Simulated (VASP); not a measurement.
Write the native input for VASP 6.6.1 that does the following.

```yaml
Task: single point
Functional: PBE
Potentials_or_basis: VASP PAW PBE potentials, release 64 (Cr_pv)
Cutoff: 520 eV
k_mesh: 11 × 11 × 6
Occupations: fermi-dirac, width 0.05 eV
Spin: no spin polarisation
Dipole_correction: no
Further_INCAR_settings: ALGO = Fast; EDIFF = 1e-06; NBANDS = 19
```

The structure of Cr lies in POSCAR:

```
Cr
1.0
    2.7140000000      0.0000000000      0.0000000000
   -1.3570000000      2.3503929459      0.0000000000
    0.0000000000      0.0000000000      4.4100000000
Cr
2
Direct
    0.6666666667      0.3333333333      0.7500000000
    0.3333333333      0.6666666667      0.2500000000
```

One way to write it, as run:

INCAR

```
SYSTEM = Cr
PREC     = Accurate       ! precision mode
ENCUT    = 520            ! plane-wave cutoff, eV
EDIFF    = 1E-6           ! SCF threshold, eV
ISMEAR   = -1             ! smearing method
SIGMA    = 0.05           ! smearing width, eV
LREAL    = .FALSE.        ! projectors in reciprocal space
LASPH    = .TRUE.         ! aspherical terms in the spheres
NELM     = 60             ! most SCF steps
ALGO     = Fast           ! electronic algorithm
ISIF     = 2              ! what is computed and relaxed
LWAVE    = .FALSE.        ! write WAVECAR
LCHARG   = .TRUE.         ! write CHGCAR
GGA      = PE             ! functional
LELF     = .TRUE.         ! ELF
LVHAR    = .TRUE.       
NBANDS   = 19             ! bands
```

KPOINTS

```
regular mesh
0
G
  11 11 6
  0 0 0
```

Potentials or basis: VASP PAW PBE potentials, release 64 (Cr_pv).

The run is started by

```sh
$ cat potpaw_PBE.64/Cr_pv/POTCAR > POTCAR
$ mpirun -np 1 vasp_std > vasp.out
```

It gave:

* Pressure: -27.6 GPa
* Band gap on the k mesh: zero (band 12 reaches 8.90 eV, above the bottom of band 13 at 7.91 eV)

Caveat: the run has no spin polarisation.

Run time: 23 s on 1 thread of Intel(R) Xeon(R) Platinum 8559C (Emerald Rapids) (shared host), peak memory 0.15 GiB.
